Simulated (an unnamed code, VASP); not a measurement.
## Two plane-wave programs on Ni

```xyz
4
Lattice="2.4568 0.0000 0.0000 -1.2284 2.1276 0.0000 0.0000 0.0000 8.0746" Properties=species:S:1:pos:R:3 pbc="T T T"
Ni    0.0000    0.0000    0.0000
Ni    0.0000    0.0000    4.0373
Ni    0.0000    1.4184    6.0559
Ni    1.2284    0.7092    2.0186
```

Alike in both runs: functional r2SCAN; k mesh 21 × 21 × 6; occupations gaussian, width 0.1 eV; collinear spin.

The unnamed code relaxed the structure, and its values are those at the end. VASP's run is a single point on that final structure, the one shown.

|  | VASP | unnamed code |
| --- | --- | --- |
| version | VASP 6.6.1 | unnamed code |
| potentials or method | VASP PAW PBE potentials, release 64 (Ni) | scalar-relativistic, plane waves, PAW |
| plane-wave cutoff (eV) | 520 | 500 |
| valence electrons in the cell | 40 | 72 |

The unnamed code gave:

* gap on the k mesh at the Fermi level (eV): none
* pressure (GPa): 0.0
* net moment per atom (μB): 0.72
* size of the moment on the site where the two differ most (μB): 0.77

What did VASP give for the same quantities?

gap on the k mesh at the Fermi level (eV): none; pressure (GPa): 0.4; net moment per atom (μB): 0.71; size of the moment on the site where the two differ most (μB): 0.71.

VASP's potentials were made for PBE, not for r2SCAN. Site moments also hang on the region over which each program counts them. A gap of «none» marks a metal or a gap that the smearing closes. VASP's potentials hold 40 valence electrons a cell and the unnamed code's 72, so a difference there can come from the potentials and not from the codes.
